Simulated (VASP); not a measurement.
# CaO (Fm-3m) in VASP: elastic constants with PBEsol

Aim: the elastic constants of CaO with PBEsol.

Program: VASP 6.6.1. These are calculated values, not measurements. Logs are shortened: lines on timing, memory, paths and dates and some standing lists are left out, and cuts for length are marked.

### 1 The cell of the first run

Symmetry: Fm-3m, No. 225, cubic system. Conventional cell: a = 4.495 Å, b = 4.495 Å, c = 4.495 Å, α = 90.00°, β = 90.00°, γ = 90.00°. Within 3.0 Å of Ca (site symmetry m-3m) lie 6 O at 2.25 Å. Within 3.0 Å of O (site symmetry m-3m) lie 6 Ca at 2.25 Å.

### 2 Elastic constants, PBEsol

INCAR reads:

```
PREC = Accurate
ENCUT = 600
EDIFF = 1E-8
ISMEAR = 0
SIGMA = 0.01
LREAL = F
LASPH = T
NELM = 80
ALGO = Normal
ISIF = 3
LWAVE = F
LCHARG = F
GGA = PS
IBRION = 6
NFREE = 2
POTIM = 0.015
NSW = 1
```

KPOINTS reads:

```
regular mesh
0
Gamma
  8 8 8
```

POSCAR reads:

```
CaO
1.0
    0.0000000000      2.2474615879      2.2474615879
    2.2474615879      0.0000000000      2.2474615879
    2.2474615879      2.2474615879      0.0000000000
Ca O
1 1
Direct
    0.0000000000      0.0000000000      0.0000000000
    0.5000000000      0.5000000000      0.5000000000
```

Potentials or basis: VASP PAW PBE potentials, release 64 (Ca_sv, O).

Started as:

```
$ cat potpaw_PBE.64/Ca_sv/POTCAR potpaw_PBE.64/O/POTCAR > POTCAR
$ mpirun -np 1 vasp_std > vasp.out
```

OUTCAR:

```text
PREC = Accurate
   ENCUT = 600
   EDIFF = 1E-8
   ISMEAR = 0
   LREAL = F
   LASPH = T
   NELM = 80
   ISIF = 3
   GGA = PS
   IBRION = 6
   NFREE = 2
   POTIM = 0.015
   NSW = 1

 ion  position               nearest neighbor table
   1  0.000  0.000  0.000-   2 2.25   2 2.25   2 2.25   2 2.25   2 2.25   2 2.25
   2  0.500  0.500  0.500-   1 2.25   1 2.25   1 2.25   1 2.25   1 2.25   1 2.25

  LATTYP: Found a face centered cubic cell.
 ALAT       =     4.4949231758

  Lattice vectors:

 A1 = (   0.0000000000,   2.2474615879,   2.2474615879)
 A2 = (   2.2474615879,   0.0000000000,   2.2474615879)
 A3 = (   2.2474615879,   2.2474615879,   0.0000000000)

Analysis of symmetry for initial positions (statically):
=====================================================================
 Subroutine PRICEL returns:
 Original cell was already a primitive cell.

 Routine SETGRP: Setting up the symmetry group for a
 face centered cubic supercell.

 Subroutine GETGRP returns: Found 48 space group operations
 (whereof 48 operations were pure point group operations)
 out of a pool of 48 trial point group operations.

The static configuration has the point symmetry O_h .

Analysis of symmetry for dynamics (positions and initial velocities):
=====================================================================
 Subroutine PRICEL returns:
 Original cell was already a primitive cell.

 Routine SETGRP: Setting up the symmetry group for a
 face centered cubic supercell.

 Subroutine GETGRP returns: Found 48 space group operations
 (whereof 48 operations were pure point group operations)
 out of a pool of 48 trial point group operations.

The dynamic configuration has the point symmetry O_h .

 Subroutine INISYM returns: Found 48 space group operations
 (whereof 48 operations are pure point group operations),
 and found     1 'primitive' translations

[... 692 lines left out ...]
      3     -14.2967      2.00000
      4     -14.0658      2.00000
      5     -10.6065      2.00000
      6       1.0531      2.00000
      7       2.0896      2.00000
      8       2.1418      2.00000
      9      10.9395      0.00000
     10      11.0133      0.00000
     11      13.4423      0.00000
     12      14.0487      0.00000

 [... further k-points ...]

------------------------ aborting loop because EDIFF is reached ----------------------------------------

  FORCE on cell =-STRESS in cart. coord.  units (eV):
  Direction    XX          YY          ZZ          XY          YZ          ZX
  --------------------------------------------------------------------------------------
  -------------------------------------------------------------------------------------
  Total        4.4440778      4.4321225      4.4321225     -0.0000000      0.0000000      0.0000000
  in kB      313.6067549    312.7630972    312.7630972     -0.0000000      0.0000000      0.0000000
  external PRESSURE =     313.0443164 kB  Pullay stress =       0.0000000 kB
[... 17 lines left out ...]
  FREE ENERGIE OF THE ION-ELECTRON SYSTEM (eV)
  ---------------------------------------------------
  free  energy   TOTEN  =       -13.0306825170 eV

  energy  without entropy=      -13.0306825170  energy(sigma->0) =      -13.03068252

 INTERNAL STRAIN TENSORS FROM STRAINED CELLS
 ============================================

 INTERNAL STRAIN TENSOR FOR ION    1 for displacements in x,y,z  (eV/Angst):
          X           Y           Z          XY          YZ          ZX
  --------------------------------------------------------------------------------
  x    -0.00000     0.00000     0.00000     0.00000    -0.00000    -0.00000
  y    -0.00000    -0.00000    -0.00000     0.00000    -0.00000    -0.00000
  z    -0.00000    -0.00000    -0.00000     0.00000    -0.00000    -0.00000

 INTERNAL STRAIN TENSORS FROM DISPLACED ATOMS
 ============================================

 INTERNAL STRAIN TENSOR FOR ION    1 for displacements in x,y,z  (eV/Angst):
          X           Y           Z          XY          YZ          ZX
  --------------------------------------------------------------------------------
  x     0.00000     0.00000     0.00000     0.00000     0.00000     0.00000
  y     0.00000     0.00000     0.00000     0.00000     0.00000     0.00000
  z     0.00000     0.00000     0.00000     0.00000     0.00000     0.00000

 INTERNAL STRAIN TENSOR FOR ION    2 for displacements in x,y,z  (eV/Angst):
          X           Y           Z          XY          YZ          ZX
  --------------------------------------------------------------------------------
  x     0.00000     0.00000     0.00000     0.00000     0.00000     0.00000
  y     0.00000     0.00000     0.00000     0.00000     0.00000     0.00000
  z     0.00000     0.00000     0.00000     0.00000     0.00000     0.00000

 Eigenvectors and eigenvalues of the dynamical matrix
 ----------------------------------------------------

   1 f  =   12.196680 THz    76.633998 2PiTHz  406.837437 cm-1    50.441391 meV
             X         Y         Z           dx          dy          dz
      0.000000  0.000000  0.000000     0.000000    0.534200    0.000000
      2.247462  2.247462  2.247462    -0.000000   -0.845358    0.000000
[... 21 lines left out ...]
   6 f/i=    0.000708 THz     0.004450 2PiTHz    0.023626 cm-1     0.002929 meV
             X         Y         Z           dx          dy          dz
      0.000000  0.000000  0.000000    -0.845320   -0.008055    0.000000
      2.247462  2.247462  2.247462    -0.534175   -0.005090    0.000000

--------------------------------------------------------------------------------------------------------

 ELASTIC MODULI CONTR FROM IONIC RELAXATION (kBar)
 Direction    XX          YY          ZZ          XY          YZ          ZX
 --------------------------------------------------------------------------------
 XX           0.0000      0.0000      0.0000      0.0000      0.0000      0.0000
 YY           0.0000      0.0000      0.0000      0.0000      0.0000      0.0000
 ZZ           0.0000      0.0000      0.0000      0.0000      0.0000      0.0000
 XY           0.0000      0.0000      0.0000      0.0000      0.0000      0.0000
 YZ           0.0000      0.0000      0.0000      0.0000      0.0000      0.0000
 ZX           0.0000      0.0000      0.0000      0.0000      0.0000      0.0000
 --------------------------------------------------------------------------------

 TOTAL ELASTIC MODULI (kBar)
 Direction    XX          YY          ZZ          XY          YZ          ZX
 --------------------------------------------------------------------------------
 XX        4857.2369    720.2381    720.2381     -0.0000     -0.0000      0.0000
 YY         720.2381   4857.2369    720.2381      0.0000     -0.0000      0.0000
 ZZ         720.2381    720.2381   4857.2369     -0.0000      0.0000      0.0000
 XY          -0.0000      0.0000     -0.0000    724.4241     -0.0000     -0.0000
 YZ          -0.0000     -0.0000      0.0000     -0.0000    724.4241      0.0000
 ZX           0.0000      0.0000      0.0000     -0.0000      0.0000    724.4241
 --------------------------------------------------------------------------------
```

OSZICAR:

```text
N       E                     dE             d eps       ncg     rms          rms(c)
DAV:   1     0.144922258006E+03    0.14492E+03   -0.96977E+03   696   0.156E+03
DAV:   2    -0.820476548651E+01   -0.15313E+03   -0.14609E+03   824   0.372E+02
DAV:   3    -0.144630628078E+02   -0.62583E+01   -0.62148E+01   856   0.789E+01
[... 201 lines left out ...]
DAV:   4    -0.130306845771E+02    0.10232E-04   -0.29883E-04  1720   0.176E-01    0.249E-02
DAV:   5    -0.130306832748E+02    0.13023E-05   -0.16705E-05  1668   0.423E-02    0.164E-02
DAV:   6    -0.130306824855E+02    0.78926E-06   -0.50671E-06  1716   0.275E-02    0.178E-03
DAV:   7    -0.130306825083E+02   -0.22780E-07   -0.80318E-07  1732   0.905E-03    0.114E-03
DAV:   8    -0.130306825170E+02   -0.87064E-08   -0.41448E-08  1652   0.249E-03
  17 F= -.13030683E+02 E0= -.13030683E+02  d E =-.114173E-79
```

stdout:

```text
POSCAR found type information on POSCAR CaO
 POSCAR found :  2 types and       2 ions
 scaLAPACK will be used
 -----------------------------------------------------------------------------
|                                                                             |
|                                                                             |
|     You enforced a specific xc type in the INCAR file but a different       |
|     I HOPE YOU KNOW WHAT YOU ARE DOING!                                     |
[... 32 lines left out ...]
 Finite differences progress:
 bond charge predicted
 Finite differences progress:
 bond charge predicted
 Finite differences progress:
 bond charge predicted
 Finite differences progress:
 bond charge predicted
 Finite differences progress:
 bond charge predicted
 Finite differences progress:
 bond charge predicted
 Finite differences progress:
```

It took 5.3 min on 1 thread of Intel Xeon Platinum 8488C (Sapphire Rapids), shared host; peak memory 0.23 GiB.

What came out:

| Item | Value |
| --- | --- |
| Elastic constants C11, C12, C44 | 517, 103, 72 GPa |
| Voigt bulk modulus | 241 GPa |
| Highest phonon frequency at Γ, LO-TO splitting left out | 407 cm⁻¹ |

Phonon frequencies in cm⁻¹ (negative: imaginary):
```tsv
q point	frequencies
(0.000, 0.000, 0.000)	0 0 0 407 407 407
```

Elastic tensor in Voigt notation (GPa, in the Cartesian axes of the cell as first typed):
```
517 103 103   0   0   0
103 517 103   0   0   0
103 103 517   0   0   0
  0   0   0  72   0   0
  0   0   0   0  72   0
  0   0   0   0   0  72
```

Clamped-ion elastic tensor (GPa):
```
517 103 103   0   0   0
103 517 103   0   0   0
103 103 517   0   0   0
  0   0   0  72   0   0
  0   0   0   0  72   0
  0   0   0   0   0  72
```

Pressure term: the cell is under a pressure of 31.3 GPa, the mean of the first three numbers on OUTCAR's first "in kB" line. That line isn't among those quoted here. VASP's IBRION = 6 tables leave the pressure out of the nine constants of the upper-left block (C11, C12, …, C33). This is a convention, and it matters only for a stressed cell: the moduli and the test of stability need the slopes of stress against strain, which include it. So 31.3 GPa was added to those nine, and the others, such as C44, are unchanged. That makes C11 517 GPa in place of 486, and the Voigt bulk modulus 241 GPa in place of 210. The table in the OUTCAR excerpt is as VASP printed it.

Caveat: the cell is under stress, which shifts elastic constants; the PAW data sets were made with another functional, which shifts forces and pressure a little.
